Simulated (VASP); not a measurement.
Set up this calculation in VASP 6.6.1, as the native input.

| Quantity | Value |
| --- | --- |
| Task | single point |
| Functional | PBE |
| Potentials or basis | VASP PAW PBE potentials, release 64 (Fe, Si) |
| Cutoff | 520 eV |
| k mesh | 1 × 1 × 1 |
| Occupations | gaussian, width 0.05 eV |
| Spin | collinear spin, zero start |
| Dipole correction | no |
| Further INCAR settings | LREAL = Auto; ALGO = Normal; EDIFF = 1e-06; NBANDS = 147 |

The structure of FeSi53 (a cell with a defect) lies in POSCAR:

```
FeSi53
1.0
    0.0000000000      8.1406800000      8.1406800000
    8.1406800000      0.0000000000      8.1406800000
    8.1406800000      8.1406800000      0.0000000000
Fe Si
1 53
Direct
    0.2502953424      0.2499541772      0.2499213238
    0.2512574882      0.2508513223      0.5809475719
    0.2512205397      0.2508847356      0.9170060301
    0.2512462499      0.5809933159      0.2508172469
    0.2502654780      0.5832684591      0.5832371191
    0.2512405286      0.5810101670      0.9169460552
    0.2512246743      0.9170300439      0.2508465304
    0.2512327787      0.9169876711      0.5809598053
    0.2504806114      0.9165577911      0.9165013978
    0.5813559595      0.2508844632      0.2508555776
    0.5836362270      0.2499267690      0.5832588432
    0.5813192913      0.2508957948      0.9170067559
    0.5836340482      0.5832810567      0.2498918128
    0.5836441489      0.5832772444      0.5832169325
    0.5836390843      0.5832694317      0.9165587200
    0.5813184083      0.9170512216      0.2508339122
    0.5836454802      0.9165956566      0.5832194238
    0.5836301639      0.9166130791      0.9165746405
    0.9173643723      0.2508808642      0.2508423189
    0.9174051146      0.2508611422      0.5809359132
    0.9169098683      0.2501012985      0.9164922158
    0.9174106350      0.5809824250      0.2508120735
    0.9169751012      0.5832574264      0.5832086090
    0.9169560452      0.5832676061      0.9165682105
    0.9169118994      0.9165526569      0.2500427179
    0.9169537800      0.9166039983      0.5832294362
    0.9168967041      0.9165584291      0.9165147570
    0.1705042126      0.1701820431      0.1701572984
    0.1705582643      0.1701182151      0.4892398193
    0.1670966480      0.1667405668      0.8331045189
    0.1705610822      0.4892813557      0.1700933543
    0.1666876393      0.5001979150      0.5001653199
    0.1666688950      0.5002285206      0.8329512136
    0.1670959552      0.8331663020      0.1666822964
    0.1666632494      0.8329810410      0.5001863528
    0.1670838277      0.8331529742      0.8331151312
    0.4896161908      0.1701928013      0.1701573892
    0.5006017394      0.1663123217      0.5001980556
    0.5005658365      0.1663320838      0.8329772667
    0.5005922799      0.5002259900      0.1662763106
    0.5002806892      0.4999405416      0.4999041700
    0.5005832913      0.5002403252      0.8329214545
    0.5005654911      0.8330020691      0.1662900999
    0.5005792761      0.8329829425      0.5001771955
    0.5005772606      0.8331855010      0.8331344947
    0.8335089478      0.1667363563      0.1666769108
    0.8333466180      0.1663198636      0.5001876386
    0.8334777849      0.1667484393      0.8330873575
    0.8333497238      0.5002248084      0.1662832021
    0.8333579296      0.5002089344      0.5001562528
    0.8335486423      0.5001959675      0.8331263829
    0.8334823502      0.8331352392      0.1667011303
    0.8335548943      0.8331780115      0.5001371947
    0.8335444825      0.8331821260      0.8331451743
```

The input as run:

INCAR

```
PREC = Accurate ; ENCUT = 520
EDIFF = 1E-6 ; ISMEAR = 0
SIGMA = 0.05 ; LREAL = Auto
LASPH = True ; NELM = 150
ALGO = Normal ; ISIF = 2
LWAVE = False ; LCHARG = False
ISPIN = 2 ; MAGMOM = 0 0 0 0 0 0 0 0 0 0 0 0 0 0 0 0 0 0 0 0 0 0 0 0 0 0 0 0 0 0 0 0 0 0 0 0 0 0 0 0 0 0 0 0 0 0 0 0 0 0 0 0 0 0
LORBIT = 11 ; LMAXMIX = 4
GGA = PE ; NBANDS = 147
```

KPOINTS

```
Automatic mesh
0
Gamma
  1 1 1
```

Potentials or basis: VASP PAW PBE potentials, release 64 (Fe, Si).

Command:

```console
$ cat potpaw_PBE.64/Fe/POTCAR potpaw_PBE.64/Si/POTCAR > POTCAR
$ mpirun -np 1 vasp_gam > vasp.out
```

It gave:

- Pressure: 3.1 GPa
- Largest force: 0.026 eV/Å
- Band gap on the k mesh: 0.99 eV
- Net moment: 0.00 μB per cell
- Valence electrons inside the program's atomic spheres: Fe 7.44; Si 1.70, 1.71, 1.68, 1.69 (each value once)

Caveat: the k points lie up to 0.67 Å⁻¹ apart; no moment was typed at the start, so none could form.

Run time: 12 min on 1 thread of Intel(R) Xeon(R) 6975P-C (Granite Rapids), on a shared host, peak memory 1.7 GiB.
